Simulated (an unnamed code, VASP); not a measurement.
Two plane-wave programs on CuH2

```
CELL_PARAMETERS angstrom
4.86284 0.00000 0.00000
0.00000 5.22823 0.00000
0.00000 0.00000 2.38546
ATOMIC_POSITIONS crystal
Cu 0.00000 0.00000 0.00000
Cu 0.50000 0.50000 0.50000
H 0.67121 0.63964 0.00000
H 0.82879 0.13964 0.50000
H 0.17121 0.86036 0.50000
H 0.32879 0.36036 0.00000
```

Change from the starting cell: ordered vacancies on the cation sites of nickel arsenide (Pnnm, No. 58).

Alike in both runs: functional PBE; k mesh 4 × 4 × 6; occupations gaussian, width 0.1 eV; no spin polarisation.

The unnamed code relaxed the structure, and its values are those at the end. VASP's run is a single point on that final structure, the one shown.

```csv
,VASP,unnamed code
version,VASP 6.6.1,unnamed code
potentials or method,"VASP PAW PBE potentials, release 64 (Cu_sv_GW, H_h)","scalar-relativistic, plane waves, PAW"
plane-wave cutoff (eV),1230,420
valence electrons in the cell,42,42
```

|  | VASP | unnamed code | unnamed code less VASP |
| --- | --- | --- | --- |
| gap on the k mesh at the Fermi level (eV) | none | none | - |
| pressure (GPa) | -0.4 | -0.2 | +0.23 |

A gap of «none» marks a metal or a gap that the smearing closes.

The k mesh is coarse, so the values compare programs but aren't converged.

How long it took:

|  | unnamed code | VASP |
| --- | --- | --- |
| wall time | 64 s | not given |
| run on | 1 thread | 1 core |
| processor | Intel Xeon at 2.7 GHz | Intel Xeon Platinum 8488C (Sapphire Rapids) |
| launch command | `dft run input.yaml --threads 1 --pin off --max-ram 2560MiB --backend cpu --events-out ev --progress --plain --runs-dir out` | `mpirun -np 1 vasp_std > vasp.out` |

Each time is that of a single run on a shared host, so it is rough. The unnamed code's time covers its whole relaxation, of 13 steps. The unnamed code was a development build.
